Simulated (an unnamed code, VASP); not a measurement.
**Mo: VASP beside the unnamed code**

Contents of INCAR:

```
SYSTEM = Mo
PREC     = Accurate       ! precision mode
ENCUT    = 400            ! plane-wave cutoff, eV
EDIFF    = 1E-6           ! SCF threshold, eV
ISMEAR   = 1              ! smearing method
SIGMA    = 0.1            ! smearing width, eV
LREAL    = .False.        ! projectors in reciprocal space
LASPH    = .True.         ! aspherical terms in the spheres
NELM     = 120            ! most SCF steps
ALGO     = Normal         ! electronic algorithm
ISIF     = 2              ! what is computed and relaxed
LWAVE    = .False.        ! write WAVECAR
LCHARG   = .False.        ! write CHGCAR
LDIPOL   = .True.       
IDIPOL   = 3            
DIPOL    = 0.5 0.5 0.649
GGA      = PE             ! functional
NBANDS   = 66             ! bands
GGA_COMPAT= .False.      
NELMDL   = -8
```

Contents of KPOINTS:

```
regular mesh
0
Gamma
  12 8 1
  0 0 0
```

File POSCAR:

```
Mo
1.0
    3.0039950781      0.0000000000      0.0000000000
    0.0000000000      4.2482906008      0.0000000000
    0.0000000000      0.0000000000     28.4624323354
Mo
8
Direct
    0.5000000000      0.0000000000      0.5210997614
    0.0000000000      0.5000000000      0.5304773152
    0.0000000000      1.0000000000      0.6080210460
    0.5000000000      0.5000000000      0.6086280308
    0.5000000000      1.0000000000      0.6902103129
    0.0000000000      0.5000000000      0.6902131743
    0.0000000000      0.0000000000      0.7706517873
    0.5000000000      0.5000000000      0.7693596472
```

Input for the unnamed code:

```yaml
crystal:
  lattice:
    - [3.0039950781, 0.0, 0.0]
    - [0.0, 4.2482906008, 0.0]
    - [0.0, 0.0, 28.4624323354]
  atoms:
    - { symbol: Mo, position: [0.5, 0.0, 0.5210997614] }
    - { symbol: Mo, position: [0.0, 0.5, 0.5304773152] }
    - { symbol: Mo, position: [0.0, 1.0, 0.608021046] }
    - { symbol: Mo, position: [0.5, 0.5, 0.6086280308] }
    - { symbol: Mo, position: [0.5, 1.0, 0.6902103129] }
    - { symbol: Mo, position: [0.0, 0.5, 0.6902131743] }
    - { symbol: Mo, position: [0.0, 0.0, 0.7706517873] }
    - { symbol: Mo, position: [0.5, 0.5, 0.7693596472] }
basis:
  ecutwfc: 420
kpoints:
  mp_grid: { grid: [12, 8, 1] }
hamiltonian:
  xc: pbe
scf:
  occupations: { method: methfessel_paxton, width: 0.1 }
  n_extra_bands: 8
  max_iter: 160
output:
  forces: true
  eigenvalues: true
  write_density: true
  write_potential: true
  elf: true
  volumetric_format: npy
efield:
  axis: 3
  dipole_correction: true
```

Alike in both runs: task single point; functional PBE; k mesh 12 × 8 × 1; occupations methfessel-paxton of order 1, width 0.1 eV; no spin polarisation.

|  | VASP | unnamed code |
| --- | --- | --- |
| version | VASP 6.6.1 | unnamed code |
| potentials or method | VASP PAW PBE potentials, release 64 (Mo_sv) | scalar-relativistic, plane waves, PAW |
| plane-wave cutoff (eV) | 400 | 420 |
| valence electrons in the cell | 112 | 112 |

```csv
,VASP,unnamed code,unnamed code less VASP
gap on the k mesh at the Fermi level (eV),none,none,-
rms of the force components (eV/Å),0.228,0.231,+0.0027
```

Atom by atom the forces differ by 0.011 eV/Å (rms over components). A gap of «none» marks a metal or a gap that the smearing closes. With one functional, cell and mesh, what is left measures potentials, basis and numerics. The unnamed code's warnings: xc potential rough in thin density.

How long it took:

|  | VASP | unnamed code |
| --- | --- | --- |
| wall time | not given | 25 s |
| run on | 1 core | 4 threads |
| processor | Intel Xeon 6975P-C (Granite Rapids) | Intel Xeon Platinum 8259CL (Skylake/Cascade Lake) |
| launch command | `mpirun -np 1 vasp_std > vasp.out` | `dft run input.yaml --threads 4 --pin off --max-ram 10240MiB --backend cpu --events-out ev --progress --plain --runs-dir out` |

Each time is that of a single run on a host shared with other jobs, which can slow it. A time includes anything else that the run computed. The unnamed code was a development build. These times show the scale of the cost.
